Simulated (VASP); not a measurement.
Input of a VASP 6.6.1 run:

File INCAR:

```
ALGO = Normal
EDIFF = 1E-6
ENCUT = 600
GGA = PE
GGA_COMPAT = F
ISIF = 2
ISMEAR = 0
LASPH = T
LCHARG = F
LREAL = F
LWAVE = F
NBANDS = 27
NELM = 120
PREC = Accurate
SIGMA = 0.1
```

Contents of KPOINTS:

```
k-points
0
Gamma
  4 4 4
```

Contents of POSCAR:

```
ZnH4O3
1.0
    4.4200272300      0.0000000000      0.0000000000
    0.0000000000      4.4200272300      0.0000000000
    0.0000000000      0.0000000000      4.4200272300
Zn H O
1 4 3
Direct
    0.0000000000      0.0000000000      0.0000000000
    0.2607210000      0.2607210000      0.2607210000
    0.2607210000      0.7392790000      0.7392790000
    0.7392790000      0.2607210000      0.7392790000
    0.7392790000      0.7392790000      0.2607210000
    0.5000000000      0.5000000000      0.0000000000
    0.5000000000      0.0000000000      0.5000000000
    0.0000000000      0.5000000000      0.5000000000
```

Potentials or basis: VASP PAW PBE potentials, release 64 (Zn, H, O).

Command:

```bash
$ cat potpaw_PBE.64/Zn/POTCAR potpaw_PBE.64/H/POTCAR potpaw_PBE.64/O/POTCAR > POTCAR
$ mpirun -np 1 vasp_std > vasp.out
```

(1) Estimate the band gap on the k mesh.

(2) Estimate the pressure.

(3) What does it give for the largest force?

Answers

(1) zero (bands 17 and 18 overlap by 0.11 eV).

(2) -23.2 GPa.

(3) 1.625 eV/Å.

Caveat: the cell stands under tension; semilocal functionals underestimate gaps, and a narrow one can read as zero; forces of over 1 eV/Å act on the atoms, so gaps and moduli don't describe the material at rest.

Time and hardware: the PBE single point behind this (8 atoms in its input) needed 42 s (wall time) on one MPI rank of Intel Xeon 8481C. The host was shared with other jobs.
